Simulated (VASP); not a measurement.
A run of VASP 6.6.1 is set up as follows.

Contents of INCAR:

```
SYSTEM = Al3GaN4
PREC = Accurate
ENCUT = 520
EDIFF = 1E-6
ISMEAR = 0
SIGMA = 0.01
LREAL = .False.
LASPH = .True.
NELM = 80
ALGO = Normal
ISIF = 2
LWAVE = .False.
LCHARG = .False.
GGA = PE
NBANDS = 31
```

KPOINTS

```
Automatic mesh
0
Gamma
  6 6 2
  0 0 0
```

Contents of POSCAR:

```
Al3GaN4
1.0
    3.2034483829      0.0000000000      0.0000000000
    0.0000000000      3.2034483829      0.0000000000
    0.0000000000      0.0000000000      9.0345478176
Al N Ga
3 4 1
Direct
    0.0000000000      0.0000000000      0.7541770748
    0.5000000000      0.5000000000      0.0000000000
    0.0000000000      0.0000000000      0.2458229252
    0.0000000000      0.5000000000      0.8769712396
    0.5000000000      0.0000000000      0.1230287604
    0.0000000000      0.5000000000      0.3671984909
    0.5000000000      0.0000000000      0.6328015091
    0.5000000000      0.5000000000      0.5000000000
```

Potentials or basis: VASP PAW PBE potentials, release 64 (Al, N, Ga_d).

Command:

```console
$ cat potpaw_PBE.64/Al/POTCAR potpaw_PBE.64/N/POTCAR potpaw_PBE.64/Ga_d/POTCAR > POTCAR
$ mpirun -np 1 vasp_std > vasp.out
```

Task: Predict the band gap on the k mesh.

Result: 2.77 eV.

Task: Estimate the pressure.

Result: -9.9 GPa.

Forces in eV/Å, atoms in the order of the input:
```
Al   0.000  0.000 -0.020
Al   0.000  0.000  0.000
Al   0.000  0.000  0.020
N    0.000  0.000  0.003
N    0.000  0.000 -0.003
N    0.000  0.000 -0.042
N    0.000  0.000  0.042
Ga   0.000  0.000  0.000
```

Caveat: the cell stands under tension. A k mesh can miss the band edges.

The PBE single point behind this (8 atoms in its input) needed 24 s on one MPI rank of Intel Xeon 6975P-C (Granite Rapids). The host was shared with other jobs.
